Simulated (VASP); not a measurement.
A run of VASP 6.6.1 is set up as follows.

POSCAR

```
S
1.0
    0.0000000000      6.5909752135     12.4629758003
    5.3931080158      0.0000000000     12.4629758003
    5.3931080158      6.5909752135      0.0000000000
S
32
Direct
    0.3665752933      0.4799855719      0.4809950349
    0.6724440999      0.4809950349      0.4799855719
    0.4809950349      0.6724440999      0.3665752933
    0.4799855719      0.3665752933      0.6724440999
    0.5775559001      0.7690049651      0.7700144281
    0.7690049651      0.5775559001      0.8834247067
    0.7700144281      0.8834247067      0.5775559001
    0.8834247067      0.7700144281      0.7690049651
    0.2371246973      0.3612314423      0.4580804014
    0.9435634589      0.4580804014      0.3612314423
    0.4580804014      0.9435634589      0.2371246973
    0.3612314423      0.2371246973      0.9435634589
    0.3064365411      0.7919195986      0.8887685577
    0.7919195986      0.3064365411      0.0128753027
    0.8887685577      0.0128753027      0.3064365411
    0.0128753027      0.8887685577      0.7919195986
    0.4300484752      0.3120139683      0.3615776035
    0.8963599530      0.3615776035      0.3120139683
    0.3615776035      0.8963599530      0.4300484752
    0.3120139683      0.4300484752      0.8963599530
    0.3536400470      0.8884223965      0.9379860317
    0.8884223965      0.3536400470      0.8199515248
    0.9379860317      0.8199515248      0.3536400470
    0.8199515248      0.9379860317      0.8884223965
    0.8727459383      0.6343208557      0.1921765967
    0.6343208557      0.8727459383      0.3007566093
    0.1921765967      0.3007566093      0.8727459383
    0.3007566093      0.1921765967      0.6343208557
    0.6156791443      0.3772540617      0.9492433907
    0.0578234033      0.9492433907      0.3772540617
    0.9492433907      0.0578234033      0.6156791443
    0.3772540617      0.6156791443      0.0578234033
```

Contents of INCAR.step1:

```
SYSTEM = S
PREC     = Accurate       ! precision mode
ENCUT    = 520            ! plane-wave cutoff, eV
ISMEAR   = -1             ! smearing method
SIGMA    = 0.05           ! smearing width, eV
LREAL    = Auto         
LASPH    = .True.         ! aspherical terms in the spheres
NELM     = 80             ! most SCF steps
NBANDS   = 118            ! bands
GGA      = PE             ! functional
ALGO     = Normal         ! electronic algorithm
EDIFF    = 1E-4           ! SCF threshold, eV
LWAVE    = .True.         ! write WAVECAR
LCHARG   = .False.        ! write CHGCAR
LUSENCCL = .False.
```

Contents of INCAR.step2:

```
SYSTEM = S
PREC     = Accurate       ! precision mode
ENCUT    = 520            ! plane-wave cutoff, eV
EDIFF    = 1E-6           ! SCF threshold, eV
ISMEAR   = -1             ! smearing method
SIGMA    = 0.05           ! smearing width, eV
LREAL    = Auto         
LASPH    = .True.         ! aspherical terms in the spheres
NELM     = 80             ! most SCF steps
ALGO     = Normal         ! electronic algorithm
ISIF     = 2              ! what is computed and relaxed
LWAVE    = .False.        ! write WAVECAR
LCHARG   = .True.         ! write CHGCAR
METAGGA  = R2SCAN         ! meta-GGA
LMIXTAU  = .True.       
LELF     = .True.         ! ELF
LVHAR    = .True.       
NBANDS   = 118            ! bands
ISTART   = 1            
LUSENCCL = .False.
```

File KPOINTS:

```
Automatic mesh
0
Gamma
  3 3 3
  0 0 0
```

Potentials or basis: VASP PAW PBE potentials, release 64 (S).

Command:

```bash
$ cat potpaw_PBE.64/S/POTCAR > POTCAR
$ cp INCAR.step1 INCAR
$ mpirun -np 1 vasp_std > vasp.out
$ cp INCAR.step2 INCAR
$ mpirun -np 1 vasp_std > vasp.out
```

Question: Predict the largest force.

Answer: 0.122 eV/Å.

Question: What does it give for the pressure?

Answer: -0.5 GPa.

Question: Estimate the band gap on the k mesh.

Answer: 2.54 eV (least direct gap 2.63 eV).

Stress tensor (GPa, compression positive):
```
-0.40  0.00  0.00
 0.00 -0.44  0.00
 0.00  0.00 -0.57
```

Caveat: the PAW data sets were made with another functional, which shifts forces and pressure a little. A k mesh can miss the band edges.

The r2SCAN single point behind this (32 atoms in its input) took 7.9 min (wall time) on one NVIDIA H100 GPU, with one MPI rank of AMD EPYC 7R13 (Zen 3). The host and GPU were shared with other jobs.
